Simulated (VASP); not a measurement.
A run of VASP 6.6.1 is set up as follows.

File INCAR:

```
SYSTEM = Cr
PREC = Accurate ; ENCUT = 520
EDIFF = 1E-7 ; ISMEAR = 0
SIGMA = 0.1 ; LREAL = .False.
LASPH = .True. ; NELM = 100
ALGO = Fast ; ISIF = 2
LWAVE = .False. ; LCHARG = .True.
GGA = PE ; LELF = .True.
LVHAR = .True. ; NBANDS = 58
```

Contents of KPOINTS:

```
regular mesh
0
Gamma
  8 8 8
  0 0 0
```

The input POSCAR:

```
Cr
1.0
    4.5409044434      0.0000000000      0.0000000000
    0.0000000000      4.5409044434      0.0000000000
    0.0000000000      0.0000000000      4.5409044434
Cr
8
Direct
    0.5000000000      0.5000000000      0.5000000000
    0.0000000000      0.0000000000      0.0000000000
    0.2500000000      0.0000000000      0.5000000000
    0.5000000000      0.2500000000      0.0000000000
    0.5000000000      0.7500000000      0.0000000000
    0.7500000000      0.0000000000      0.5000000000
    0.0000000000      0.5000000000      0.7500000000
    0.0000000000      0.5000000000      0.2500000000
```

Potentials or basis: VASP PAW PBE potentials, release 64 (Cr_pv).

The run is started by

```sh
$ cat potpaw_PBE.64/Cr_pv/POTCAR > POTCAR
$ mpirun -np 1 vasp_std > vasp.out
```

Q: Predict the band gap on the k mesh.

A: Zero (bands 48 and 49 overlap by 0.50 eV).

Q: Predict the pressure.

A: -0.4 GPa.

Caveat: the run has no spin polarisation. Spin polarisation is off, so any magnetic state and its effect on volume and gap are missing.

Timing: the PBE single point behind this (8 atoms in its input) took 3.1 min (wall time) on one MPI rank of Intel Xeon Platinum 8488C (Sapphire Rapids). The host was shared, so the time is rough.
